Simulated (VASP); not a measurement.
Here is a VASP 6.6.1 calculation.

Contents of INCAR:

```
SYSTEM = Tb4WO
PREC = Accurate
ENCUT = 600
EDIFF = 1E-6
ISMEAR = 0
SIGMA = 0.2
LREAL = .FALSE.
LASPH = .TRUE.
NELM = 200
ALGO = Normal
ISIF = 2
LWAVE = .FALSE.
LCHARG = .FALSE.
GGA = PE
NBANDS = 37
GGA_COMPAT = .FALSE.
LMAXMIX = 6
```

The input KPOINTS:

```
Automatic mesh
0
G
  3 3 4
  0 0 0
```

POSCAR

```
Tb4WO
1.0
    6.0960918067      0.0000000000      0.0000000000
    0.0000000000      6.0960918067      0.0000000000
    0.0000000000      0.0000000000      4.8779725267
Tb W O
4 1 1
Direct
    0.0000000000      0.0000000000      0.5000000000
    0.0000000000      0.5000000000      0.0000000000
    0.5000000000      0.0000000000      0.0000000000
    0.5000000000      0.5000000000      0.0000000000
    0.0000000000      0.0000000000      0.0000000000
    0.5000000000      0.5000000000      0.5000000000
```

Potentials or basis: VASP PAW PBE potentials, release 64 (Tb_3, W_sv, O), 4f in core.

The run is started by

```console
$ cat potpaw_PBE.64/Tb_3/POTCAR potpaw_PBE.64/W_sv/POTCAR potpaw_PBE.64/O/POTCAR > POTCAR
$ mpirun -np 1 vasp_std > vasp.out
```

Problem. Estimate the pressure.

Solution. 0.6 GPa.

Problem. Predict the band gap on the k mesh.

Solution. Zero (bands 28 and 29 overlap by 0.50 eV).

Stress tensor (GPa, compression positive):
```
0.23 0.00 0.00
0.00 0.23 0.00
0.00 0.00 1.43
```

Caveat: spin-orbit coupling is left out, which moves the levels of the heavy elements; the 4f electrons are frozen in the core, so they carry no moment and show no levels; the run has no spin polarisation. With open d or f shells a metallic result of PBE can be an artefact of self-interaction; +U or a hybrid may open a gap.

Cost: the PBE single point behind this (6 atoms in its input) took 1.7 min (wall time) on one MPI rank of Intel Xeon Platinum 8488C (Sapphire Rapids). The host was shared with other jobs.
